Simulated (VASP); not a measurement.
# Zr (P6_3/mmc) in VASP: notebook

Runs on Zr. Level: BLYP. Tasks: single point.

Program: VASP 6.6.1. These are calculated values, not measurements. Logs are shortened: lines on timing, memory, paths and dates and some standing lists are left out, and cuts for length are marked.

### Step 1. The cell of the first run

The structure is hexagonal, space group P6_3/mmc (No. 194). Conventional cell: a = 3.208 Å, b = 3.208 Å, c = 10.429 Å, α = 90.00°, β = 90.00°, γ = 120.00°. Within 4.2 Å of Zr (site symmetry -3m) lie 12 Zr at 3.20 to 3.21 Å. Within 4.2 Å of Zr (site symmetry -6m2) lie 12 Zr at 3.20 to 3.21 Å.

### Step 2. Single point, BLYP (23.23 Å³/atom)

Input file INCAR:

```
  PREC = Accurate
  ENCUT = 520
  EDIFF = 1E-6
  ISMEAR = -1
  SIGMA = 0.1
  LREAL = F
  LASPH = T
  NELM = 60
  ALGO = Normal
  ISIF = 2
  LWAVE = F
  LCHARG = T
  GGA = B5
  ALDAX = 1.0
  AGGAX = 1.0
  AGGAC = 1.0
  ALDAC = 0.0
  LELF = T
  LVHAR = T
  NBANDS = 32
```

Input file KPOINTS:

```
regular mesh
0
Gamma
  13 13 4
```

Input file POSCAR:

```
Zr
1.0
    3.2077470649      0.0000000000      0.0000000000
   -1.6038735325      2.7779904471      0.0000000000
    0.0000000000      0.0000000000     10.4292668501
Zr
4
Direct
    0.0000000000      1.0000000000      0.0000000000
    0.0000000000      1.0000000000      0.5000000000
    0.3333333333      0.6666666667      0.2500000000
    0.6666666667      0.3333333333      0.7500000000
```

Potentials or basis: VASP PAW PBE potentials, release 64 (Zr_sv).

On the command line:

```
> cat potpaw_PBE.64/Zr_sv/POTCAR > POTCAR
> mpirun -np 1 vasp_std > vasp.out
```

OUTCAR:

```text
PREC = Accurate
   ENCUT = 520
   EDIFF = 1E-6
   ISMEAR = -1
   LREAL = F
   LASPH = T
   NELM = 60
   ISIF = 2
   GGA = B5

 ion  position               nearest neighbor table
   1  0.000  0.000  0.000-   3 3.20   4 3.20   4 3.20   3 3.20   4 3.20   3 3.20
   2  0.000  0.000  0.500-   3 3.20   4 3.20   4 3.20   3 3.20   4 3.20   3 3.20
   3  0.333  0.667  0.250-   1 3.20   2 3.20   1 3.20   2 3.20   1 3.20   2 3.20
   4  0.667  0.333  0.750-   1 3.20   2 3.20   1 3.20   2 3.20   1 3.20   2 3.20

  LATTYP: Found a hexagonal cell.
 ALAT       =     3.2077470649
 C/A-ratio  =     3.2512746919

  Lattice vectors:

 A1 = (   3.2077470649,   0.0000000000,   0.0000000000)
 A2 = (  -1.6038735325,   2.7779904471,   0.0000000000)
 A3 = (   0.0000000000,   0.0000000000,  10.4292668501)

Analysis of symmetry for initial positions (statically):
=====================================================================
 Subroutine PRICEL returns:
 Original cell was already a primitive cell.

 Routine SETGRP: Setting up the symmetry group for a
 hexagonal supercell.

 Subroutine GETGRP returns: Found 24 space group operations
 (whereof 12 operations were pure point group operations)
 out of a pool of 24 trial point group operations.

The static configuration has the point symmetry D_3d.
 The point group associated with its full space group is D_6h.

Analysis of symmetry for dynamics (positions and initial velocities):
=====================================================================
 Subroutine PRICEL returns:
 Original cell was already a primitive cell.

 Routine SETGRP: Setting up the symmetry group for a
 hexagonal supercell.

 Subroutine GETGRP returns: Found 24 space group operations
 (whereof 12 operations were pure point group operations)
 out of a pool of 24 trial point group operations.

The dynamic configuration has the point symmetry D_3d.
 The point group associated with its full space group is D_6h.

 Subroutine INISYM returns: Found 24 space group operations
 (whereof 12 operations are pure point group operations),
 and found     1 'primitive' translations

----------------------------------------------------------------------------------------

                                     Primitive cell

  volume of cell :      92.9361

[... 82 lines left out ...]
 SYSTEM =  unknown system
   PREC   = accura    normal or accurate (medium, high low for compatibility)
   ISTART =      0    job   : 0-new  1-cont  2-samecut
   ICHARG =      2    charge: 1-file 2-atom 10-const
   ISPIN  =      1    spin polarized calculation?
   LNONCOLLINEAR =      F non collinear calculations
   LSORBIT =      F    spin-orbit coupling
   LASPH  =      T    aspherical Exc in radial PAW
   ENCUT  =  520.0 eV  38.22 Ry    6.18 a.u.   5.96  5.96 19.39*2*pi/ulx,y,z
   NELM   =     60;   NELMIN=  2; NELMDL= -5     # of ELM steps
   EDIFF  = 0.1E-05   stopping-criterion for ELM
   LREAL  =      F    real-space projection
[... 7 lines left out ...]
   TEBEG  =    0.0;   TEEND  =   0.0 temperature during run
   PSTRESS=    0.0 pullay stress
   NELECT =      48.0000    total number of electrons
   NUPDOWN=      -1.0000    fix difference up-down
   EMIN   =  10.00;   EMAX   =-10.00  energy-range for DOS
   EFERMI =   0.00;   METHOD = LEGACY
   ISMEAR =    -1;   SIGMA  =   0.10  broadening in eV -4-tet -1-fermi 0-gaus
   EFERMI_NEDOS =   21; number of points for ismear=-14 and -15
   IALGO  =     38    algorithm
   IMIX   =      4    mixing-type and parameters
     AMIX     =   0.40;   BMIX     =  1.00
     AMIX_MAG =   1.60;   BMIX_MAG =  1.00
  volume/ion in A,a.u.               =      23.23       156.79
  Fermi-wavevector in a.u.,A,eV,Ry     =   1.313491  2.482138 23.473561  1.725258
  Thomas-Fermi vector in A             =   2.443810
   LORBIT       =      0    0 simple, 1 ext, 2 COOP (PROOUT), +10 PAW based schemes
   GGA     = B5    functional components
   LHFCALC =     F    Hartree Fock is set to
   AEXX    =    0.0000 exact exchange contribution
   IVDW    =     0    specifies the selected vdW correction
   LEPSILON=     F    determine dielectric tensor
   LRPA    =     F    only Hartree local field effects (RPA)
 non-spin polarized calculation
  energy-cutoff  :      520.00
  volume of cell :       92.94
 maximum number of plane-waves:      2531
 NGX is ok and might be reduce to    24

 number of electron      48.0000001 magnetization

 Free energy of the ion-electron system (eV)
  ---------------------------------------------------
  ext. energy  EPLUGINS =         0.00000000
  ---------------------------------------------------
  free energy    TOTEN  =       -29.19108799 eV

  energy without entropy =      -28.97745867  energy(sigma->0) =      -29.08427333

 E-fermi :   9.4453     XC(G=0): -10.5182

 val. band max:        9.4393820080   @ k =   0.3077   0.3077   0.0000
 cond. band min:       9.4500488803   @ k =   0.3846  -0.0000   0.0000
 fundamental gap:      0.0106668723
 Fermi energy:         9.4453284118

 k-point     1 :       0.0000    0.0000    0.0000
  band No.  band energies     occupation
      1     -39.2273      2.00000
      2     -39.1688      2.00000
      3     -39.1384      2.00000
      4     -39.0787      2.00000
      5     -17.8164      2.00000
      6     -17.3483      2.00000
[... 829 lines left out ...]
     31      11.0331      0.00000
     32      11.1863      0.00000

 [... further k-points ...]

------------------------ aborting loop because EDIFF is reached ----------------------------------------

  FORCE on cell =-STRESS in cart. coord.  units (eV):
  Direction    XX          YY          ZZ          XY          YZ          ZX
  --------------------------------------------------------------------------------------
  -------------------------------------------------------------------------------------
  Total        2.2507573      2.2507573      2.3675650     -0.0000000      0.0000000     -0.0000000
  in kB       38.8020447     38.8020447     40.8157565     -0.0000000      0.0000000     -0.0000000
  external PRESSURE =      39.4732820 kB  Pullay stress =       0.0000000 kB

 VOLUME and BASIS-vectors are now :
 -----------------------------------------------------------------------------
  energy-cutoff  :      520.00
  volume of cell :       92.94
      direct lattice vectors                 reciprocal lattice vectors
     3.207747065  0.000000000  0.000000000     0.311745278  0.179986220  0.000000000
    -1.603873532  2.777990447  0.000000000     0.000000000  0.359972440  0.000000000
     0.000000000  0.000000000 10.429266850     0.000000000  0.000000000  0.095884017

 POSITION                                       TOTAL-FORCE (eV/Angst)
 -----------------------------------------------------------------------------------
      0.00000      0.00000      0.00000         0.000000      0.000000     -0.000000
      0.00000      0.00000      5.21463         0.000000      0.000000     -0.000000
     -0.00000      1.85199      2.60732         0.000000     -0.000000      0.000000
      1.60387      0.92600      7.82195        -0.000000      0.000000     -0.000000
 -----------------------------------------------------------------------------------
    total drift:                               -0.000000      0.000000     -0.000000

  FREE ENERGIE OF THE ION-ELECTRON SYSTEM (eV)
  ---------------------------------------------------
  free  energy   TOTEN  =       -29.1910879872 eV

  energy  without entropy=      -28.9774586694  energy(sigma->0) =      -29.08427333
```

stdout:

```text
POSCAR found type information on POSCAR Zr
 POSCAR found :  1 types and       4 ions
 scaLAPACK will be used
 -----------------------------------------------------------------------------
|                                                                             |
|                                                                             |
|     You enforced a specific xc type in the INCAR file but a different       |
|     I HOPE YOU KNOW WHAT YOU ARE DOING!                                     |
|                                                                             |
 -----------------------------------------------------------------------------

 LDA part: xc-table for (Slater(with rela. corr.)+VWN5), standard interpolation
 POSCAR, INCAR and KPOINTS ok, starting setup
 FFT: planning ... GRIDC
 FFT: planning ... GRID_SOFT
 FFT: planning ... GRID
 WAVECAR not read
 entering main loop
```

It took 3.5 min on 1 thread of Oxide Virtual Turin-like, shared host; peak memory 0.24 GiB.

Results:

| Item | Value |
| --- | --- |
| Free energy | -29.1911 eV |
| Pressure | 3.9 GPa |
| Band gap on the k mesh | zero (bands 24 and 25 overlap by 1.29 eV) |

Levels at points of the mesh, in eV from the Fermi level:
```tsv
k point	band 22	band 23	band 24	band 25	band 26	band 27
(0.00, 0.00, 0.00)	0.04	0.71	0.71	0.82	0.82	0.88
(0.00, 0.00, 0.50)	0.52	0.53	0.53	0.86	0.86	0.86
```

Caveat: the cell stands under pressure; the PAW data sets were made with another functional, which shifts forces and pressure a little.

### Step 3. Single point, BLYP (24.20 Å³/atom)

This run uses another cell than the first one, of 24.20 Å³/atom.

Input file INCAR:

```
SYSTEM = Zr
  PREC = Accurate
  ENCUT = 520
  EDIFF = 1E-6
  ISMEAR = -1
  SIGMA = 0.1
  LREAL = .False.
  LASPH = .True.
  NELM = 100
  ALGO = Normal
  ISIF = 2
  LWAVE = .False.
  LCHARG = .False.
  GGA = B5
  ALDAX = 1.0
  AGGAX = 1.0
  AGGAC = 1.0
  ALDAC = 0.0
  NBANDS = 32
```

Input file KPOINTS:

```
Automatic mesh
0
Gamma
  13 13 4
  0 0 0
```

Input file POSCAR:

```
Zr
1.0
    3.2516942666      0.0000000000      0.0000000000
   -1.6258471333      2.8160498402      0.0000000000
    0.0000000000      0.0000000000     10.5721512747
Zr
4
Direct
    0.0000000000      1.0000000000      0.0000000000
    0.0000000000      1.0000000000      0.5000000000
    0.3333333333      0.6666666667      0.2500000000
    0.6666666667      0.3333333333      0.7500000000
```

Potentials or basis: VASP PAW PBE potentials, release 64 (Zr_sv).

On the command line:

```
> cat potpaw_PBE.64/Zr_sv/POTCAR > POTCAR
> mpirun -np 1 vasp_std > vasp.out
```

OUTCAR:

```text
SYSTEM = Zr
   PREC = Accurate
   ENCUT = 520
   EDIFF = 1E-6
   ISMEAR = -1
   LREAL = .False.
   LASPH = .True.
   NELM = 100
   ISIF = 2
   GGA = B5

 ion  position               nearest neighbor table
   1  0.000  0.000  0.000-   3 3.24   4 3.24   3 3.24   4 3.24   4 3.24   3 3.24
   2  0.000  0.000  0.500-   3 3.24   4 3.24   3 3.24   4 3.24   4 3.24   3 3.24
   3  0.333  0.667  0.250-   1 3.24   2 3.24   1 3.24   2 3.24   1 3.24   2 3.24
   4  0.667  0.333  0.750-   1 3.24   2 3.24   1 3.24   2 3.24   1 3.24   2 3.24

  LATTYP: Found a hexagonal cell.
 ALAT       =     3.2516942666
 C/A-ratio  =     3.2512746919
[... 1039 lines left out ...]
  --------------------------------------------------------------------------------------
  -------------------------------------------------------------------------------------
  Total        0.1276256      0.1276256      0.0805656      0.0000000      0.0000000      0.0000000
  in kB        2.1121999      2.1121999      1.3333575      0.0000000      0.0000000      0.0000000
  external PRESSURE =       1.8525858 kB  Pullay stress =       0.0000000 kB

 VOLUME and BASIS-vectors are now :
 -----------------------------------------------------------------------------
  energy-cutoff  :      520.00
  volume of cell :       96.81
      direct lattice vectors                 reciprocal lattice vectors
     3.251694267  0.000000000  0.000000000     0.307531987  0.177553676  0.000000000
    -1.625847133  2.816049840  0.000000000     0.000000000  0.355107351  0.000000000
     0.000000000  0.000000000 10.572151275     0.000000000  0.000000000  0.094588128

 POSITION                                       TOTAL-FORCE (eV/Angst)
 -----------------------------------------------------------------------------------
      0.00000      0.00000      0.00000         0.000000      0.000000      0.000000
      0.00000      0.00000      5.28608         0.000000      0.000000      0.000000
     -0.00000      1.87737      2.64304         0.000000     -0.000000      0.000000
      1.62585      0.93868      7.92911        -0.000000      0.000000      0.000000
 -----------------------------------------------------------------------------------
    total drift:                               -0.000000      0.000000     -0.000000

  FREE ENERGIE OF THE ION-ELECTRON SYSTEM (eV)
  ---------------------------------------------------
  free  energy   TOTEN  =       -29.2408721641 eV

  energy  without entropy=      -29.0187826430  energy(sigma->0) =      -29.12982740
```

Wall time 2.8 min (1 thread of Oxide Virtual Turin-like, shared host); peak memory 0.25 GiB.

Results:

```yaml
Free_energy: -29.2409 eV
Pressure: 0.2 GPa
Band_gap_on_the_k_mesh: zero (bands 24 and 25 overlap by 1.27 eV)
```

Stress tensor (GPa, compression positive):
```
0.21 0.00 0.00
0.00 0.21 0.00
0.00 0.00 0.13
```

Levels at points of the mesh, in eV from the Fermi level:
| k point | band 20 | band 21 | band 22 | band 23 | band 24 | band 25 | band 26 | band 27 | band 28 | band 29 |
| --- | --- | --- | --- | --- | --- | --- | --- | --- | --- | --- |
| (0.00, 0.00, 0.00) | -2.83 | 0.00 | 0.04 | 0.71 | 0.71 | 0.81 | 0.81 | 0.87 | 1.15 | 1.15 |
| (0.00, 0.00, 0.50) | -2.95 | 0.44 | 0.44 | 0.52 | 0.52 | 0.86 | 0.86 | 0.86 | 0.86 | 1.08 |

Caveat: the PAW data sets were made with another functional, which shifts forces and pressure a little.

(Part 1 of 2 ends here.)
